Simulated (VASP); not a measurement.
Hf2MgO: single point with PBE

Crystal: Hf2MgO.

```
Mg Hf O
1.0
     3.13110    0.00000    0.00000
    -1.56555    2.71161    0.00000
     0.00000    0.00000   10.06389
Mg Hf O
1 2 1
Direct
  0.00000 0.00000 0.50000
  0.00000 0.00000 0.19106
  0.00000 0.00000 0.80894
  0.00000 0.00000 0.00000
```

The cell was generated, and may not be a known phase.

```yaml
Program: VASP 6.6.1
Task: single point
Functional: PBE
Potentials_or_basis: VASP PAW PBE potentials, release 64 (Mg, Hf_pv, O)
Cutoff: 600 eV
k_mesh: 6 × 6 × 4
Occupations: gaussian, width 0.1 eV
Spin: no spin polarisation
```

```json
{
  "Pressure": "-0.5 GPa",
  "Largest force": "0.130 eV/Å",
  "Band gap on the k mesh": "zero (bands 14 and 15 overlap by 0.31 eV)"
}
```

Forces on the atoms (eV/Å):
```
Mg   0.000  0.000  0.000
Hf   0.000  0.000 -0.130
Hf   0.000  0.000  0.130
O    0.000  0.000  0.000
```

Stress tensor (GPa, compression positive):
```
-0.30  0.00  0.00
 0.00 -0.30  0.00
 0.00  0.00 -0.88
```

Levels at points of the mesh, in eV from the Fermi level:
| k point | band 11 | band 12 | band 13 | band 14 | band 15 | band 16 | band 17 | band 18 |
| --- | --- | --- | --- | --- | --- | --- | --- | --- |
| (0.00, 0.00, 0.00) | -4.04 | -3.14 | -3.14 | -0.95 | 1.62 | 1.62 | 1.68 | 1.68 |
| (0.50, 0.00, 0.00) | -2.38 | -2.16 | -1.13 | -0.54 | -0.18 | 2.33 | 2.47 | 2.60 |
| (0.00, 0.00, 0.50) | -3.87 | -3.14 | -3.14 | -1.44 | 1.62 | 1.62 | 1.68 | 1.68 |
| (0.50, 0.00, 0.50) | -2.32 | -2.22 | -1.43 | 0.13 | 0.20 | 1.21 | 1.85 | 3.16 |

Run time: 62 s on 1 thread of Intel Xeon 8481C, on a shared host, peak memory 0.26 GiB.

Caveat: the k points lie up to 0.39 Å⁻¹ apart; spin-orbit coupling is left out, which moves the levels of the heavy elements.
